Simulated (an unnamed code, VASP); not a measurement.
## Two plane-wave programs on TiO2

The input POSCAR:

```
TiO2
1.0
    4.5967496901      0.0000000000      0.0000000000
    0.0000000000      4.5967496901      0.0000000000
    0.0000000000      0.0000000000      2.9536714147
Ti O
2 4
Direct
    0.0000000000      0.0000000000      0.0423202118
    0.5000000000      0.5000000000      0.5423202118
    0.3046118010      0.3046118010      0.0000000000
    0.1953881990      0.8046118010      0.5000000000
    0.6953881990      0.6953881990      0.0000000000
    0.8046118010      0.1953881990      0.5000000000
```

File INCAR.step1:

```
SYSTEM = TiO2
PREC = Accurate ; ENCUT = 520
ISMEAR = 0 ; SIGMA = 0.05
LREAL = .False. ; LASPH = .True.
NELM = 60 ; NBANDS = 33
GGA = PE ; ALGO = Normal
EDIFF = 1E-4 ; LWAVE = .True.
LCHARG = .False.
```

INCAR.step2

```
SYSTEM = TiO2
PREC = Accurate ; ENCUT = 520
EDIFF = 1E-7 ; ISMEAR = 0
SIGMA = 0.05 ; LREAL = .False.
LASPH = .True. ; NELM = 60
ALGO = Normal ; ISIF = 2
LWAVE = .False. ; LCHARG = .False.
METAGGA = R2SCAN ; LMIXTAU = .True.
NBANDS = 33 ; ISTART = 1
```

File KPOINTS:

```
regular mesh
0
Gamma
  6 6 10
  0 0 0
```

Input for the unnamed code:

```yaml
crystal:
  lattice:
    - [4.5967496901, 0.0, 0.0]
    - [0.0, 4.5967496901, 0.0]
    - [0.0, 0.0, 2.9536714147]
  atoms:
    - { symbol: Ti, position: [0.0, 0.0, 0.0423202118] }
    - { symbol: Ti, position: [0.5, 0.5, 0.5423202118] }
    - { symbol: O, position: [0.304611801, 0.304611801, 0.0] }
    - { symbol: O, position: [0.195388199, 0.804611801, 0.5] }
    - { symbol: O, position: [0.695388199, 0.695388199, 0.0] }
    - { symbol: O, position: [0.804611801, 0.195388199, 0.5] }
basis:
  ecutwfc: 500
kpoints:
  mp_grid: { grid: [6, 6, 10] }
hamiltonian:
  xc: r2scan
scf:
  occupations: { method: gaussian, width: 0.05 }
output:
  forces: true
  stress: true
  eigenvalues: true
```

Change from the starting cell: all Ti atoms moved +0.125 Å, as atom 1 along Cartesian [0 0 1].

Alike in both runs: task single point; functional r2SCAN; k mesh 6 × 6 × 10; occupations gaussian, width 0.05 eV; no spin polarisation.

```csv
,VASP,unnamed code
version,VASP 6.6.1,unnamed code
potentials or method,"VASP PAW PBE potentials, release 64 (Ti_sv, O)","scalar-relativistic, plane waves, PAW"
plane-wave cutoff (eV),520,500
valence electrons in the cell,48,48
```

The unnamed code gave:

```
gap on the k mesh at the Fermi level (eV)                     : 2.46
least direct gap on the mesh (eV)                             : 2.66
pressure (GPa)                                                : 2.3
traceless stress, the component that is largest in VASP (GPa) : 0.80
rms of the force components (eV/Å)                            : 0.139
```

Task: Estimate VASP's values.

Result: gap on the k mesh at the Fermi level (eV): 2.48; least direct gap on the mesh (eV): 2.67; pressure (GPa): 3.6; traceless stress, the component that is largest in VASP (GPa): 1.25; rms of the force components (eV/Å): 0.202.

VASP's potentials were made for PBE, not for r2SCAN. Atom by atom the forces differ by 0.065 eV/Å (rms over components).

Time and hardware:

|  | unnamed code | VASP |
| --- | --- | --- |
| wall time | 42 s | not given |
| run on | 1 thread | 1 core |
| processor | Intel Xeon at 2.5 GHz (Skylake/Cascade Lake) | Intel Xeon Platinum 8488C (Sapphire Rapids) |
| launch command | `dft run input.yaml --threads 1 --pin off --max-ram 2560MiB --backend cpu --events-out ev --progress --plain --runs-dir out` | `mpirun -np 1 vasp_std > vasp.out` |

Each run was timed once on a host shared with other jobs, which can slow it. A run may also have computed things that aren't shown. The unnamed code was a development build.
